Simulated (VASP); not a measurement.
GaBAs2:

```xyz
4
Lattice="3.6616 0.0000 0.0000 0.0000 3.6616 0.0000 0.0000 0.0000 5.3548" Properties=species:S:1:pos:R:3 pbc="T T T"
B     0.0000    0.0000    0.0000
As    0.0000    1.8308    1.1458
As    1.8308    0.0000    4.2090
Ga    1.8308    1.8308    2.6774
```

Base run:

| Property | Result |
| --- | --- |
| Program | VASP 6.6.1 |
| Functional | r2SCAN |
| Potentials or basis | VASP PAW PBE potentials, release 64 (B, As, Ga_d) |
| Cutoff | 550 eV |
| k mesh | 6 × 6 × 4 |
| Occupations | gaussian, width 0.01 eV |
| Spin | no spin polarisation |

Its results: band gap on the k mesh 0.77 eV (least direct gap 0.95 eV); pressure 0.1 GPa.

Task: The run is repeated on the same cell with these changes: functional from r2SCAN to PBE; cutoff from 550 eV to 500 eV; k mesh from 6 × 6 × 4 to 4 × 4 × 4. What comes out?

Result: Band gap on the k mesh 0.49 eV (least direct gap 0.69 eV); pressure 2.9 GPa.

Several settings changed at once.

Caveats: some runs use coarse meshes; semilocal functionals underestimate gaps, and a narrow one can read as zero; the PAW data sets were made with another functional, which shifts forces and pressure a little (at least some runs).

A k mesh can miss the band edges.

Wall time of the runs with 4 atoms in the input: PBE single point, 13 s on one MPI rank of Intel Xeon 8481C; r2SCAN single point, 2.5 min on one MPI rank of Intel Xeon (Emerald Rapids). Launch command: `mpirun -np 1 vasp_std > vasp.out`. This isn't a like-for-like benchmark. The hosts were shared with other jobs, which can slow a run.
